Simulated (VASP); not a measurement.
# NaBe2 (Cmcm) in VASP: relaxation of cell and atoms with PBE

Aim: the relaxation of cell and atoms of NaBe2 with PBE.

All numbers are computed with VASP 6.6.1; they aren't measurements. Logs are shortened: lines on timing, memory, paths and dates and some standing lists are left out, and cuts for length are marked.

## (1) The cell of the first run

Symmetry: Cmcm, No. 63, orthorhombic system. The conventional cell has a = 10.294 Å, b = 4.432 Å, c = 3.795 Å, α = 90.00°, β = 90.00°, γ = 90.00°. Na (site symmetry m2m) has 14 Be at 2.71 to 3.71 Å and 6 Na at 2.89 to 3.80 Å within 3.8 Å. Within 3.2 Å of Be (site symmetry m) lie 6 Be at 2.20 to 2.22 Å and 4 Na at 2.71 to 3.18 Å.

## (2) Relaxation of cell and atoms, PBE

The input, INCAR:

```
SYSTEM = NaBe2
  PREC = Accurate
  ENCUT = 600
  EDIFF = 1E-6
  ISMEAR = 0
  SIGMA = 0.1
  LREAL = .FALSE.
  LASPH = .TRUE.
  NELM = 80
  ALGO = Fast
  ISIF = 3
  LWAVE = .FALSE.
  LCHARG = .FALSE.
  GGA = PE
  IBRION = 2
  NSW = 100
  EDIFFG = -0.01
```

The input, KPOINTS:

```
Automatic mesh
0
G
  10 10 10
  0 0 0
```

The input, POSCAR:

```
NaBe2
1.0
    5.1469169270     -2.2159271410      0.0000000000
    5.1469169270      2.2159271410      0.0000000000
    0.0000000000      0.0000000000      3.7950753659
Na Be
2 4
Direct
    0.7464084641      0.2535915359      0.7500000000
    0.2535915359      0.7464084641      0.2500000000
    0.8837051203      0.6331331446      0.7500000000
    0.1162948797      0.3668668554      0.2500000000
    0.6331331446      0.8837051203      0.2500000000
    0.3668668554      0.1162948797      0.7500000000
```

Potentials or basis: VASP PAW PBE potentials, release 64 (Na_pv, Be).

On the command line:

```console
> cat potpaw_PBE.64/Na_pv/POTCAR potpaw_PBE.64/Be/POTCAR > POTCAR
> mpirun -np 1 vasp_std > vasp.out
```

OUTCAR:

```text
SYSTEM = NaBe2
   PREC = Accurate
   ENCUT = 600
   EDIFF = 1E-6
   ISMEAR = 0
   LREAL = .FALSE.
   LASPH = .TRUE.
   NELM = 80
   ISIF = 3
   GGA = PE
   IBRION = 2
   NSW = 100
   EDIFFG = -0.01

 ion  position               nearest neighbor table
   1  0.746  0.254  0.750-
   2  0.254  0.746  0.250-
   3  0.884  0.633  0.750-   5 2.20   5 2.20   4 2.20   4 2.20   6 2.22   6 2.22
   4  0.116  0.367  0.250-   6 2.20   6 2.20   3 2.20   3 2.20   5 2.22   5 2.22
   5  0.633  0.884  0.250-   3 2.20   3 2.20   6 2.20   6 2.20   4 2.22   4 2.22
   6  0.367  0.116  0.750-   4 2.20   4 2.20   5 2.20   5 2.20   3 2.22   3 2.22

  LATTYP: Found a base centered orthorhombic cell.
 ALAT       =     4.4318542820
 B/A-ratio  =     2.3226923087
 C/A-ratio  =     0.8563177227

  Lattice vectors:

 A1 = (  -5.1469169270,  -2.2159271410,   0.0000000000)
 A2 = (   5.1469169270,  -2.2159271410,   0.0000000000)
 A3 = (   0.0000000000,   0.0000000000,   3.7950753659)

Analysis of symmetry for initial positions (statically):
=====================================================================
 Subroutine PRICEL returns:
 Original cell was already a primitive cell.

 Routine SETGRP: Setting up the symmetry group for a
 base centered orthorhombic supercell.

 Subroutine GETGRP returns: Found  8 space group operations
 (whereof  4 operations were pure point group operations)
 out of a pool of  8 trial point group operations.

The static configuration has the point symmetry C_2h.
 The point group associated with its full space group is D_2h.

Analysis of symmetry for dynamics (positions and initial velocities):
=====================================================================
 Subroutine PRICEL returns:
 Original cell was already a primitive cell.

 Routine SETGRP: Setting up the symmetry group for a
 base centered orthorhombic supercell.

 Subroutine GETGRP returns: Found  8 space group operations
 (whereof  4 operations were pure point group operations)
 out of a pool of  8 trial point group operations.

The dynamic configuration has the point symmetry C_2h.
 The point group associated with its full space group is D_2h.

 Subroutine INISYM returns: Found  8 space group operations
 (whereof  4 operations are pure point group operations),
 and found     1 'primitive' translations

----------------------------------------------------------------------------------------

                                     Primitive cell

  volume of cell :      86.5671

  direct lattice vectors                    reciprocal lattice vectors
     5.146916927 -2.215927141  0.000000000     0.097145535 -0.225639188  0.000000000
     5.146916927  2.215927141  0.000000000     0.097145535  0.225639188  0.000000000
     0.000000000  0.000000000  3.795075366     0.000000000  0.000000000  0.263499378

  length of vectors
     5.603667277  5.603667277  3.795075366     0.245662977  0.245662977  0.263499378

  position of ions in fractional coordinates (direct lattice)
     0.746408464  0.253591536  0.750000000
     0.253591536  0.746408464  0.250000000
     0.883705120  0.633133145  0.750000000
     0.116294880  0.366866855  0.250000000
     0.633133145  0.883705120  0.250000000
     0.366866855  0.116294880  0.750000000

  ion indices of the primitive-cell ions
   primitive index   ion index
                 1           1
                 2           2
                 3           3
                 4           4
                 5           5
                 6           6

----------------------------------------------------------------------------------------

 KPOINTS: Automatic mesh

Automatic generation of k-mesh.
 Grid dimensions read from file:
 generate k-points for:   10   10   10

 Generating k-lattice:

  Cartesian coordinates                     Fractional coordinates (reciprocal lattice)
     0.009714554 -0.022563919  0.000000000     0.100000000  0.000000000  0.000000000
     0.009714554  0.022563919  0.000000000     0.000000000  0.100000000  0.000000000
     0.000000000  0.000000000  0.026349938     0.000000000  0.000000000  0.100000000

  Length of vectors
     0.024566298  0.024566298  0.026349938

  Shift w.r.t. Gamma in fractional coordinates (k-lattice)
     0.000000000  0.000000000  0.000000000

 Subroutine IBZKPT returns following result:
 ===========================================

 Found    186 irreducible k-points:

 Following reciprocal coordinates:
            Coordinates               Weight
  0.000000  0.000000  0.000000      1.000000
  0.100000  0.000000  0.000000      4.000000
  0.200000  0.000000  0.000000      4.000000
  0.300000 -0.000000  0.000000      4.000000
  0.400000  0.000000  0.000000      4.000000
  0.500000 -0.000000  0.000000      2.000000
[... 16 lines left out ...]
  0.300000  0.300000  0.000000      2.000000
  0.400000  0.300000  0.000000      4.000000
 [... further k-points ...]
   k-points           NKPTS =    186   k-points in BZ     NKDIM =    186   number of bands    NBANDS=     15
   number of dos      NEDOS =    301   number of ions     NIONS =      6
   total plane-waves  NPLWV =  69120
   dimension x,y,z NGX =    48 NGY =   48 NGZ =   30
   dimension x,y,z NGXF=    96 NGYF=   96 NGZF=   60
   ions per type =               2   4
   NGX,Y,Z   is equivalent  to a cutoff of  14.24, 14.24, 13.14 a.u.
   NGXF,Y,Z  is equivalent  to a cutoff of  28.48, 28.48, 26.28 a.u.
 SYSTEM =  NaBe2
   PREC   = accura    normal or accurate (medium, high low for compatibility)
   ISTART =      0    job   : 0-new  1-cont  2-samecut
   ICHARG =      2    charge: 1-file 2-atom 10-const
   ISPIN  =      1    spin polarized calculation?
   LNONCOLLINEAR =      F non collinear calculations
   LSORBIT =      F    spin-orbit coupling
   LASPH  =      T    aspherical Exc in radial PAW
   ENCUT  =  600.0 eV  44.10 Ry    6.64 a.u.  11.19 11.19  7.58*2*pi/ulx,y,z
   NELM   =     80;   NELMIN=  2; NELMDL= -5     # of ELM steps
   EDIFF  = 0.1E-05   stopping-criterion for ELM
   LREAL  =      F    real-space projection
   EDIFFG = -.1E-01   stopping-criterion for IOM
   NSW    =    100    number of steps for IOM
   IBRION =      2    ionic relax: 0-MD 1-quasi-New 2-CG
   NFREE  =      1    steps in history (QN), initial steepest desc. (CG)
   ISIF   =      3    stress and relaxation
   ISYM   =      2    0-nonsym 1-usesym 2-fastsym
   POTIM  = 0.5000    time-step for ionic-motion
   TEBEG  =    0.0;   TEEND  =   0.0 temperature during run
   PSTRESS=    0.0 pullay stress
   NELECT =      22.0000    total number of electrons
   NUPDOWN=      -1.0000    fix difference up-down
   EMIN   =  10.00;   EMAX   =-10.00  energy-range for DOS
   EFERMI =   0.00;   METHOD = LEGACY
   ISMEAR =     0;   SIGMA  =   0.10  broadening in eV -4-tet -1-fermi 0-gaus
   EFERMI_NEDOS =   21; number of points for ismear=-14 and -15
   IALGO  =     68    algorithm
   IMIX   =      4    mixing-type and parameters
     AMIX     =   0.40;   BMIX     =  1.00
     AMIX_MAG =   1.60;   BMIX_MAG =  1.00
  volume/ion in A,a.u.               =      14.43        97.36
  Fermi-wavevector in a.u.,A,eV,Ry     =   1.036966  1.959582 14.630337  1.075299
  Thomas-Fermi vector in A             =   2.171382
   LORBIT       =      0    0 simple, 1 ext, 2 COOP (PROOUT), +10 PAW based schemes
   GGA     = PE    functional components
   LHFCALC =     F    Hartree Fock is set to
   AEXX    =    0.0000 exact exchange contribution
   IVDW    =     0    specifies the selected vdW correction
   LEPSILON=     F    determine dielectric tensor
   LRPA    =     F    only Hartree local field effects (RPA)
 conjugate gradient relaxation of ions
 non-spin polarized calculation
 RMM-DIIS sequential band-by-band and
 Gauss-broadening in eV      SIGMA  =   0.10
  energy-cutoff  :      600.00
  volume of cell :       86.57
 maximum number of plane-waves:      2919
 NGX is ok and might be reduce to    48

--------------------------------------- Ionic step        1  -------------------------------------------

 number of electron      21.9999997 magnetization

 Free energy of the ion-electron system (eV)
  ---------------------------------------------------
  ext. energy  EPLUGINS =         0.00000000
  ---------------------------------------------------
  free energy    TOTEN  =       -16.01375276 eV

  energy without entropy =      -16.00650735  energy(sigma->0) =      -16.01013006

------------------------ aborting loop because EDIFF is reached ----------------------------------------

  FORCE on cell =-STRESS in cart. coord.  units (eV):
  Direction    XX          YY          ZZ          XY          YZ          ZX
  --------------------------------------------------------------------------------------
  -------------------------------------------------------------------------------------
  Total       -0.0698877     -0.0908833      0.1973532      0.0000000      0.0000000      0.0000000
  in kB       -1.2934765     -1.6820609      3.6525961      0.0000000      0.0000000      0.0000000
  external PRESSURE =       0.2256862 kB  Pullay stress =       0.0000000 kB
[... 65 lines left out ...]
  energy  without entropy=      -16.0068233592  energy(sigma->0) =      -16.01047784

--------------------------------------- Ionic step        3  -------------------------------------------

 number of electron      21.9999998 magnetization

 Free energy of the ion-electron system (eV)
  ---------------------------------------------------
  ext. energy  EPLUGINS =         0.00000000
  ---------------------------------------------------
  free energy    TOTEN  =       -16.01422982 eV

  energy without entropy =      -16.00686762  energy(sigma->0) =      -16.01054872

 E-fermi :   2.8738     XC(G=0):  -8.7511

 val. band max:        2.8620977805   @ k =   0.5000   0.1000   0.5000
 cond. band min:       2.8739989023   @ k =   0.5000  -0.0000   0.1000
 fundamental gap:      0.0119011218
 Fermi energy:         2.8738349104

 k-point     1 :       0.0000    0.0000    0.0000
  band No.  band energies     occupation
      1     -21.9527      2.00000
      2     -21.8913      2.00000
      3     -21.7579      2.00000
      4     -21.7559      2.00000
      5     -21.7543      2.00000
      6     -21.7049      2.00000
      7      -4.4693      2.00000
      8       0.5522      2.00000
      9       1.3190      2.00000
     10       1.3672      2.00000
     11       1.6022      2.00000
     12       2.9916      0.09591
     13       5.8331      0.00000
     14       5.9527      0.00000
     15       6.6593      0.00000
[... 397 lines left out ...]
 k-point    24 :       0.4000    0.3000    0.0000
  band No.  band energies     occupation
      1     -21.9484      2.00000
      2     -21.8880      2.00000
      3     -21.7612      2.00000
      4     -21.7611      2.00000
      5     -21.7536      2.00000
      6     -21.7059      2.00000
      7      -4.0947      2.00000
      8      -0.9132      2.00000
      9       0.2091      2.00000
     10       1.7036      2.00000
     11       2.3046      2.00000
     12       5.5973      0.00000
     13       5.9865      0.00000
     14       6.6862      0.00000
     15       7.5196      0.00000

 [... further k-points ...]

------------------------ aborting loop because EDIFF is reached ----------------------------------------

  FORCE on cell =-STRESS in cart. coord.  units (eV):
  Direction    XX          YY          ZZ          XY          YZ          ZX
  --------------------------------------------------------------------------------------
  -------------------------------------------------------------------------------------
  Total        0.0055431     -0.0088883     -0.0190794      0.0000000      0.0000000      0.0000000
  in kB        0.1025378     -0.1644179     -0.3529336      0.0000000      0.0000000      0.0000000
  external PRESSURE =      -0.1382712 kB  Pullay stress =       0.0000000 kB
[... 21 lines left out ...]
  FREE ENERGIE OF THE ION-ELECTRON SYSTEM (eV)
  ---------------------------------------------------
  free  energy   TOTEN  =       -16.0142298178 eV

  energy  without entropy=      -16.0068676178  energy(sigma->0) =      -16.01054872

 reached required accuracy - stopping structural energy minimisation
```

Run time: 4.9 min. Hardware: 1 thread of Intel Xeon 8481C, shared host; peak memory 0.44 GiB.

What came out:

```
Free energy                           : -16.0142 eV
Relaxed volume                        : 14.44 Å³/atom
Relaxed cell                          : a = 5.598 Å, b = 5.598 Å, c = 3.806 Å, α = 90.00°, β = 90.00°, γ = 46.57°
Space group after relaxing (to 0.1 Å) : Cmcm (No. 63)
Energy gained by relaxing             : 0.1 meV/atom
Ionic steps                           : 3
Pressure after relaxing               : 0.0 GPa
Largest force after relaxing          : 0.008 eV/Å
Band gap on the k mesh                : zero (bands 11 and 12 overlap by 2.47 eV)
```

Forces in eV/Å, atoms in the order of the input:
```
Na   0.000  0.003  0.000
Na   0.000 -0.003  0.000
Be   0.008  0.002  0.000
Be  -0.008 -0.002  0.000
Be   0.008 -0.002  0.000
Be  -0.008  0.002  0.000
```

Step by step:
| step | energy change (eV) | largest force (eV/Å) | pressure (GPa) | volume (Å³) |
| --- | --- | --- | --- | --- |
| 1 | 0.0000 | 0.0232 | 0.02 | 86.57 |
| 2 | -0.0004 | 0.0142 | 0.01 | 86.59 |
| 3 | -0.0005 | 0.0084 | -0.01 | 86.61 |

Final structure:
```xyz
6
Lattice="5.1417 -2.2130 0.0000 5.1417 2.2130 0.0000 0.0000 0.0000 3.8060" Properties=species:S:1:pos:R:3 pbc="T T T"
Na    5.1417   -1.0906    2.8545
Na    5.1417    1.0906    0.9515
Be    7.8002   -0.5528    2.8545
Be    2.4831    0.5528    0.9515
Be    7.8002    0.5528    0.9515
Be    2.4831   -0.5528    2.8545
```
